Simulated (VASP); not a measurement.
# Fe2O3 (R-3c) in VASP: single point with PBE

Aim: the single point of Fe2O3 with PBE.

Program: VASP 6.6.1. These are calculated values, not measurements. Logs are shortened: lines on timing, memory, paths and dates and some standing lists are left out, and cuts for length are marked.

## (1) The cell of the first run

It takes space group R-3c (No. 167, trigonal). Conventional cell: a = 4.773 Å, b = 4.773 Å, c = 13.304 Å, α = 90.00°, β = 90.00°, γ = 120.00°. Fe (site symmetry 3) has 6 O at 1.89 to 1.96 Å and 1 Fe at 2.54 Å within 2.6 Å. O (site symmetry 2) has 4 Fe at 1.89 to 1.96 Å and 12 O at 2.59 to 2.84 Å within 2.9 Å.

## (2) Single point, PBE, collinear spin, antiferromagnetic start

File INCAR:

```
PREC = Accurate
ENCUT = 520
EDIFF = 1E-6
ISMEAR = 0
SIGMA = 0.05
LREAL = F
LASPH = T
NELM = 150
ALGO = Normal
ISIF = 2
LWAVE = F
LCHARG = F
ISPIN = 2
MAGMOM = 5 -5 -5 5 0 0 0 0 0 0
LORBIT = 11
LMAXMIX = 4
GGA = PE
NBANDS = 49
```

File KPOINTS:

```
regular mesh
0
Gamma
  6 6 6
```

File POSCAR:

```
Fe2O3
1.0
    2.3865028533      1.3778480648      4.4345385293
   -2.3865028533      1.3778480648      4.4345385293
    0.0000000000     -2.7556961296      4.4345385293
Fe O
4 6
Direct
    0.3454541915      0.3454541915      0.3454541915
    0.1545458085      0.1545458085      0.1545458085
    0.6545458085      0.6545458085      0.6545458085
    0.8454541915      0.8454541915      0.8454541915
    0.5632180992      0.9367819008      0.2500000000
    0.2500000000      0.5632180992      0.9367819008
    0.9367819008      0.2500000000      0.5632180992
    0.4367819008      0.0632180992      0.7500000000
    0.7500000000      0.4367819008      0.0632180992
    0.0632180992      0.7500000000      0.4367819008
```

Potentials or basis: VASP PAW PBE potentials, release 64 (Fe, O).

Command:

```console
$ cat potpaw_PBE.64/Fe/POTCAR potpaw_PBE.64/O/POTCAR > POTCAR
$ mpirun -np 1 vasp_std > vasp.out
```

OUTCAR:

```text
PREC = Accurate
   ENCUT = 520
   EDIFF = 1E-6
   ISMEAR = 0
   LREAL = F
   LASPH = T
   NELM = 150
   ISIF = 2
   ISPIN = 2
   LORBIT = 11
   GGA = PE

 ion  position               nearest neighbor table
   1  0.345  0.345  0.345-  10 1.89   8 1.89   9 1.89   5 1.96   7 1.96   6 1.96   2 2.54   3 2.77
                             3 2.77   3 2.77
   2  0.155  0.155  0.155-   9 1.89   8 1.89  10 1.89   5 1.96   7 1.96   6 1.96   1 2.54   4 2.77
                             4 2.77   4 2.77
   3  0.655  0.655  0.655-   7 1.89   5 1.89   6 1.89   8 1.96   9 1.96  10 1.96   4 2.54   1 2.77
                             1 2.77   1 2.77
   4  0.845  0.845  0.845-   6 1.89   5 1.89   7 1.89   8 1.96   9 1.96  10 1.96   3 2.54   2 2.77
                             2 2.77   2 2.77
   5  0.563  0.937  0.250-   3 1.89   4 1.89   1 1.96   2 1.96
   6  0.250  0.563  0.937-   4 1.89   3 1.89   1 1.96   2 1.96
   7  0.937  0.250  0.563-   3 1.89   4 1.89   1 1.96   2 1.96
   8  0.437  0.063  0.750-   1 1.89   2 1.89   3 1.96   4 1.96
   9  0.750  0.437  0.063-   2 1.89   1 1.89   3 1.96   4 1.96
  10  0.063  0.750  0.437-   1 1.89   2 1.89   3 1.96   4 1.96

  LATTYP: Found a trigonal (rhomboedric) cell.
 ALAT       =     5.2210145687
 COS(alpha) =     0.5821272017

  Lattice vectors:

 A1 = (   2.3865028533,   1.3778480648,   4.4345385293)
 A2 = (  -2.3865028533,   1.3778480648,   4.4345385293)
 A3 = (   0.0000000000,  -2.7556961296,   4.4345385293)

Analysis of symmetry for initial positions (statically):
=====================================================================
 Subroutine PRICEL returns:
 Original cell was already a primitive cell.

 Routine SETGRP: Setting up the symmetry group for a
 trigonal (rhombohedral) supercell.

 Subroutine GETGRP returns: Found 12 space group operations
 (whereof  6 operations were pure point group operations)
 out of a pool of 12 trial point group operations.

The static configuration has the point symmetry S_6 .
 The point group associated with its full space group is D_3d.

Analysis of symmetry for dynamics (positions and initial velocities):
=====================================================================
 Subroutine PRICEL returns:
 Original cell was already a primitive cell.

 Routine SETGRP: Setting up the symmetry group for a
 trigonal (rhombohedral) supercell.

 Subroutine GETGRP returns: Found 12 space group operations
 (whereof  6 operations were pure point group operations)
 out of a pool of 12 trial point group operations.

The dynamic configuration has the point symmetry S_6 .
 The point group associated with its full space group is D_3d.

Analysis of structural, dynamic, and magnetic symmetry:
=====================================================================
 Subroutine PRICEL returns:
 Original cell was already a primitive cell.

 Routine SETGRP: Setting up the symmetry group for a
 trigonal (rhombohedral) supercell.

 Subroutine GETGRP returns: Found 12 space group operations
 (whereof  6 operations were pure point group operations)
 out of a pool of 12 trial point group operations.

The overall configuration has the point symmetry S_6 .
 The point group associated with its full space group is D_3d.

 Subroutine INISYM returns: Found 12 space group operations
 (whereof  6 operations are pure point group operations),
 and found     1 'primitive' translations

----------------------------------------------------------------------------------------

                                     Primitive cell

  volume of cell :      87.4909

  direct lattice vectors                    reciprocal lattice vectors
     2.386502853  1.377848065  4.434538529     0.209511587  0.120961571  0.075167536
    -2.386502853  1.377848065  4.434538529    -0.209511587  0.120961571  0.075167536
     0.000000000 -2.755696130  4.434538529     0.000000000 -0.241923142  0.075167536

  length of vectors
     5.221014569  5.221014569  5.221014569     0.253331729  0.253331729  0.253331729

  position of ions in fractional coordinates (direct lattice)
     0.345454191  0.345454191  0.345454191
     0.154545809  0.154545809  0.154545809
     0.654545809  0.654545809  0.654545809
     0.845454191  0.845454191  0.845454191
[... 84 lines left out ...]
   ICHARG =      2    charge: 1-file 2-atom 10-const
   ISPIN  =      2    spin polarized calculation?
   LNONCOLLINEAR =      F non collinear calculations
   LSORBIT =      F    spin-orbit coupling
   LASPH  =      T    aspherical Exc in radial PAW
   ENCUT  =  520.0 eV  38.22 Ry    6.18 a.u.   9.71  9.71  9.71*2*pi/ulx,y,z
   NELM   =    150;   NELMIN=  2; NELMDL= -5     # of ELM steps
   EDIFF  = 0.1E-05   stopping-criterion for ELM
   LREAL  =      F    real-space projection
   EDIFFG = 0.1E-04   stopping-criterion for IOM
   NSW    =      0    number of steps for IOM
   IBRION =     -1    ionic relax: 0-MD 1-quasi-New 2-CG
   NFREE  =      0    steps in history (QN), initial steepest desc. (CG)
   ISIF   =      2    stress and relaxation
   ISYM   =      2    0-nonsym 1-usesym 2-fastsym
   POTIM  = 0.5000    time-step for ionic-motion
   TEBEG  =    0.0;   TEEND  =   0.0 temperature during run
   PSTRESS=    0.0 pullay stress
   NELECT =      68.0000    total number of electrons
   NUPDOWN=      -1.0000    fix difference up-down
   EMIN   =  10.00;   EMAX   =-10.00  energy-range for DOS
   EFERMI =   0.00;   METHOD = LEGACY
   ISMEAR =     0;   SIGMA  =   0.05  broadening in eV -4-tet -1-fermi 0-gaus
   EFERMI_NEDOS =   21; number of points for ismear=-14 and -15
   IALGO  =     38    algorithm
   IMIX   =      4    mixing-type and parameters
     AMIX     =   0.40;   BMIX     =  1.00
     AMIX_MAG =   1.60;   BMIX_MAG =  1.00
  volume/ion in A,a.u.               =       8.75        59.04
  Fermi-wavevector in a.u.,A,eV,Ry     =   1.505186  2.844389 30.825150  2.265585
  Thomas-Fermi vector in A             =   2.616068
   LORBIT       =     11    0 simple, 1 ext, 2 COOP (PROOUT), +10 PAW based schemes
   GGA     = PE    functional components
   LHFCALC =     F    Hartree Fock is set to
   AEXX    =    0.0000 exact exchange contribution
   IVDW    =     0    specifies the selected vdW correction
   LEPSILON=     F    determine dielectric tensor
   LRPA    =     F    only Hartree local field effects (RPA)
 spin polarized calculation
 Gauss-broadening in eV      SIGMA  =   0.05
  energy-cutoff  :      520.00
  volume of cell :       87.49
 maximum number of plane-waves:      2386
   NGX = 19   NGY = 19   NGZ = 19

 number of electron      68.0000001 magnetization      -0.0000000

 number of electron      68.0000001 magnetization       0.0000000

 Free energy of the ion-electron system (eV)
  ---------------------------------------------------
  ext. energy  EPLUGINS =         0.00000000
  ---------------------------------------------------
  free energy    TOTEN  =       -74.26686973 eV

  energy without entropy =      -74.25809772  energy(sigma->0) =      -74.26248373

 E-fermi :   5.5496     XC(G=0): -12.4301

 val. band max:        5.5487283376   @ k =  -0.1667   0.1667   0.0000
 cond. band min:       5.5510809688   @ k =   0.0000   0.0000   0.0000
 fundamental gap:      0.0023526312
 Fermi energy:         5.5496339395

 spin component 1

 k-point     1 :       0.0000    0.0000    0.0000
  band No.  band energies     occupation
      1     -15.5355      1.00000
      2     -13.6546      1.00000
      3     -13.6211      1.00000
      4     -13.6211      1.00000
      5     -13.4745      1.00000
      6     -13.4745      1.00000
[... 1165 lines left out ...]
     45      14.9901      0.00000
     46      15.3031      0.00000

 [... further k-points ...]

 spin component 2

 k-point     1 :       0.0000    0.0000    0.0000
  band No.  band energies     occupation
      1     -15.5355      1.00000
      2     -13.6546      1.00000
      3     -13.6211      1.00000
      4     -13.6211      1.00000
      5     -13.4745      1.00000
      6     -13.4745      1.00000
[... 1165 lines left out ...]
     45      14.9901      0.00000
     46      15.3031      0.00000

 [... further k-points ...]

 [bands above 46 left out]

------------------------ aborting loop because EDIFF is reached ----------------------------------------

  FORCE on cell =-STRESS in cart. coord.  units (eV):
  Direction    XX          YY          ZZ          XY          YZ          ZX
  --------------------------------------------------------------------------------------
  -------------------------------------------------------------------------------------
  Total        1.5499213      1.5499213      1.1977390      0.0000000      0.0000000      0.0000000
  in kB       28.3829320     28.3829320     21.9335946      0.0000000      0.0000000      0.0000000
  external PRESSURE =      26.2331529 kB  Pullay stress =       0.0000000 kB

 VOLUME and BASIS-vectors are now :
 -----------------------------------------------------------------------------
  energy-cutoff  :      520.00
  volume of cell :       87.49
      direct lattice vectors                 reciprocal lattice vectors
     2.386502853  1.377848065  4.434538529     0.209511587  0.120961571  0.075167536
    -2.386502853  1.377848065  4.434538529    -0.209511587  0.120961571  0.075167536
     0.000000000 -2.755696130  4.434538529     0.000000000 -0.241923142  0.075167536

 POSITION                                       TOTAL-FORCE (eV/Angst)
 -----------------------------------------------------------------------------------
      0.00000      0.00000      4.59579         0.000000     -0.000000      0.407370
      0.00000      0.00000      2.05602         0.000000      0.000000     -0.407370
      0.00000      0.00000      8.70783         0.000000      0.000000     -0.407370
      0.00000      0.00000     11.24760         0.000000     -0.000000      0.407370
     -0.89151      1.37785      7.76044         0.000865      0.000000     -0.000000
     -0.74750     -1.46100      7.76044        -0.000433      0.000749     -0.000000
      1.63901      0.08315      7.76044        -0.000433     -0.000749     -0.000000
      0.89151     -1.37785      5.54317        -0.000865      0.000000     -0.000000
      0.74750      1.46100      5.54317         0.000433     -0.000749     -0.000000
     -1.63901     -0.08315      5.54317         0.000433      0.000749     -0.000000
 -----------------------------------------------------------------------------------
    total drift:                               -0.000000      0.000000     -0.000000

  FREE ENERGIE OF THE ION-ELECTRON SYSTEM (eV)
  ---------------------------------------------------
  free  energy   TOTEN  =       -74.2668697263 eV

  energy  without entropy=      -74.2580977247  energy(sigma->0) =      -74.26248373

 total charge

# of ion       s       p       d       tot
------------------------------------------
    1        0.409   0.654   6.307   7.370
    2        0.409   0.654   6.307   7.370
    3        0.409   0.654   6.307   7.370
    4        0.409   0.654   6.307   7.370
    5        1.562   3.452   0.000   5.014
    6        1.562   3.452   0.000   5.014
    7        1.562   3.452   0.000   5.014
    8        1.562   3.452   0.000   5.014
    9        1.562   3.452   0.000   5.014
   10        1.562   3.452   0.000   5.014
--------------------------------------------------
tot         11.007  23.329  25.229  59.564

 magnetization (x)

# of ion       s       p       d       tot
------------------------------------------
    1        0.002   0.006   0.885   0.894
    2       -0.002  -0.006  -0.885  -0.894
    3       -0.002  -0.006  -0.885  -0.894
    4        0.002   0.006   0.885   0.894
    5        0.000   0.000   0.000   0.000
    6        0.000   0.000   0.000   0.000
    7        0.000   0.000   0.000   0.000
    8        0.000   0.000   0.000   0.000
    9        0.000   0.000   0.000   0.000
   10        0.000   0.000   0.000   0.000
--------------------------------------------------
tot          0.000   0.000   0.000   0.000
```

It took 21 min on 1 thread of Intel Xeon 8481C, shared host; peak memory 0.41 GiB.

Results:

```yaml
Free_energy: -74.2669 eV
Pressure: 2.6 GPa
Largest_force: 0.407 eV/Å
Band_gap_on_the_k_mesh: zero (filled and empty bands overlap)
Net_moment: 0.00 μB per cell
Site_moments: Fe +0.89, -0.89 (each value once); O +0.00 μB
Valence_electrons_inside_the_program's_atomic_spheres: Fe 7.37; O 5.01
```

Forces on the atoms (eV/Å):
```
Fe   0.000  0.000  0.407
Fe   0.000  0.000 -0.407
Fe   0.000  0.000 -0.407
Fe   0.000  0.000  0.407
O    0.001  0.000  0.000
O    0.000  0.001  0.000
O    0.000 -0.001  0.000
O   -0.001  0.000  0.000
O    0.000 -0.001  0.000
O    0.000  0.001  0.000
```

Stress tensor (GPa, compression positive):
```
2.84 0.00 0.00
0.00 2.84 0.00
0.00 0.00 2.19
```

Levels at points of the mesh, in eV from the Fermi level:
Spin up:
| k point | band 30 | band 31 | band 32 | band 33 | band 34 | band 35 | band 36 | band 37 | band 38 | band 39 |
| --- | --- | --- | --- | --- | --- | --- | --- | --- | --- | --- |
| (0.00, 0.00, 0.00) | -1.11 | -0.89 | -0.89 | 0.00 | 0.10 | 0.10 | 0.56 | 0.64 | 0.64 | 1.07 |
| (0.50, 0.00, 0.00) | -0.76 | -0.36 | -0.36 | -0.21 | -0.21 | 0.12 | 0.12 | 1.23 | 1.23 | 1.41 |
| (0.50, 0.50, 0.00) | -0.94 | -0.58 | -0.40 | -0.34 | -0.26 | 0.16 | 0.32 | 0.65 | 0.74 | 1.23 |
| (0.50, 0.50, 0.50) | -1.18 | -0.28 | -0.28 | -0.28 | -0.28 | 0.05 | 0.05 | 1.31 | 1.31 | 1.31 |
Spin down:
```tsv
k point	band 30	band 31	band 32	band 33	band 34	band 35	band 36	band 37	band 38	band 39
(0.00, 0.00, 0.00)	-1.11	-0.89	-0.89	0.00	0.10	0.10	0.56	0.64	0.64	1.07
(0.50, 0.00, 0.00)	-0.76	-0.36	-0.36	-0.21	-0.21	0.12	0.12	1.23	1.23	1.41
(0.50, 0.50, 0.00)	-0.94	-0.58	-0.40	-0.34	-0.26	0.16	0.32	0.65	0.74	1.23
(0.50, 0.50, 0.50)	-1.18	-0.28	-0.28	-0.28	-0.28	0.05	0.05	1.31	1.31	1.31
```

Caveat: semilocal functionals often make such compounds metallic where correlation or magnetic order opens a gap, which also shifts bond lengths. With open d or f shells a metallic result of PBE can be an artefact of self-interaction; +U or a hybrid may open a gap.
